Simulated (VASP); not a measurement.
## ZnS: single point with PBE

ZnS:

```
CELL_PARAMETERS angstrom
0.00000 2.74861 2.74861
2.74861 0.00000 2.74861
2.74861 2.74861 0.00000
ATOMIC_POSITIONS crystal
Zn 0.25000 0.25000 0.25000
S 0.00000 0.00000 0.00000
```

| Property | Result |
| --- | --- |
| Program | VASP 6.6.1 |
| Task | single point |
| Functional | PBE |
| Potentials or basis | VASP PAW PBE potentials, release 64 (Zn, S) |
| Cutoff | 500 eV |
| k mesh | 10 × 10 × 10 |
| Occupations | gaussian, width 0.02 eV |
| Spin | no spin polarisation |

```json
{"Pressure": "-1.8 GPa", "Band gap on the k mesh": "1.89 eV"}
```

Levels at points of the mesh, in eV from the valence-band top:
| k point | band 6 | band 7 | band 8 | band 9 | band 10 | band 11 | band 12 | band 13 |
| --- | --- | --- | --- | --- | --- | --- | --- | --- |
| (0.00, 0.00, 0.00) | -5.71 | 0.00 | 0.00 | 0.00 | 1.89 | 6.43 | 6.43 | 6.43 |
| (0.50, 0.00, 0.00) | -5.53 | -4.96 | -0.79 | -0.79 | 3.21 | 6.95 | 6.95 | 8.68 |
| (0.50, 0.50, 0.00) | -5.51 | -4.36 | -2.04 | -2.04 | 3.52 | 4.07 | 10.63 | 11.62 |

Run time: 18 s on 1 thread of Intel Xeon 8481C, with other jobs on the host, peak memory 0.17 GiB.
